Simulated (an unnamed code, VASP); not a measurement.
# Y4I: VASP beside the unnamed code

```
Y I
1.0
    -2.98240    2.98240    4.77105
     2.98240   -2.98240    4.77105
     2.98240    2.98240   -4.77105
Y I
4 1
Direct
  0.68924 0.68924 0.00000
  0.50000 0.00000 0.50000
  0.00000 0.50000 0.50000
  0.31076 0.31076 0.00000
  0.00000 0.00000 0.00000
```

Change from the starting cell: species swapped into the SnF4 type (I4/mmm, No. 139).

Alike in both runs: functional PBE; k mesh 10 × 10 × 10; occupations gaussian, width 0.1 eV; no spin polarisation.

The unnamed code relaxed the structure, and its values are those at the end. VASP's run is a single point on that final structure, the one shown.

```csv
,VASP,unnamed code
version,VASP 6.6.1,unnamed code
potentials or method,"VASP PAW PBE potentials, release 64 (Y_sv, I)","scalar-relativistic, plane waves, PAW"
plane-wave cutoff (eV),520,420
valence electrons in the cell,51,61
```

|  | VASP | unnamed code | unnamed code less VASP |
| --- | --- | --- | --- |
| gap on the k mesh at the Fermi level (eV) | none | none | - |
| pressure (GPa) | 0.0 | 0.0 | +0.05 |

A gap of «none» marks a metal or a gap that the smearing closes. The functional is the same, so the differences come from potentials, cutoffs and numerics. VASP's potentials hold 51 valence electrons a cell and the unnamed code's 61, so a difference there can come from the potentials and not from the codes.

Neither program's run includes spin-orbit coupling.

Run times:

- unnamed code: 251 s of wall time on 1 thread of an Intel Xeon at 2.5 GHz (Skylake/Cascade Lake), started by `dft run input.yaml --threads 1 --pin off --max-ram 2560MiB --backend cpu --events-out ev --progress --plain --runs-dir out`.

Each run was timed once on a shared host, so it is rough. The unnamed code's time covers its whole relaxation, of 3 steps. The unnamed code was a development build. These times show the scale of the cost.
